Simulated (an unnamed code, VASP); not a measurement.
# Hf2O: VASP beside the unnamed code

```
Hf O
1.0
     5.14878    0.00000    0.00000
     0.00000    6.53613    0.00000
     0.00000    0.00000    5.53993
Hf O
8 4
Direct
  0.24013 0.87465 0.58079
  0.75987 0.87465 0.91921
  0.74013 0.62535 0.41921
  0.25987 0.62535 0.08079
  0.75987 0.12535 0.41921
  0.24013 0.12535 0.08079
  0.25987 0.37465 0.58079
  0.74013 0.37465 0.91921
  0.50000 0.88178 0.25000
  0.00000 0.61822 0.75000
  0.50000 0.11822 0.75000
  0.00000 0.38178 0.25000
```

Alike in both runs: functional PBE; k mesh 6 × 6 × 6; occupations gaussian, width 0.1 eV; no spin polarisation.

The unnamed code relaxed the structure, and its values are those at the end. VASP's run is a single point on that final structure, the one shown.

|  | VASP | unnamed code |
| --- | --- | --- |
| version | VASP 6.6.1 | unnamed code |
| potentials or method | VASP PAW PBE potentials, release 64 (Hf_pv, O) | scalar-relativistic, plane waves, PAW |
| plane-wave cutoff (eV) | 520 | 420 |
| valence electrons in the cell | 104 | 232 |

```tsv
	VASP	unnamed code	unnamed code less VASP
gap on the k mesh at the Fermi level (eV)	none	none	-
pressure (GPa)	-1.6	0.0	+1.59
rms of the force components (eV/Å)	0.019	0.001	-0.0176
```

A gap of «none» marks a metal or a gap that the smearing closes. The functional is the same, so the differences come from potentials, cutoffs and numerics. VASP's potentials hold 104 valence electrons a cell and the unnamed code's 232, so a difference there can come from the potentials and not from the codes.

Spin-orbit coupling is off throughout.

Time and hardware:

- unnamed code: 5.5 min of wall time on 1 thread of an Intel Xeon 6975P-C (Granite Rapids), started by `dft run input.yaml --threads 1 --pin off --max-ram 2560MiB --backend cpu --events-out ev --progress --plain --runs-dir out`.

Each time is that of a single run on a shared host, so it is rough. The unnamed code's time covers its whole relaxation, of 6 steps. The unnamed code was a development build.
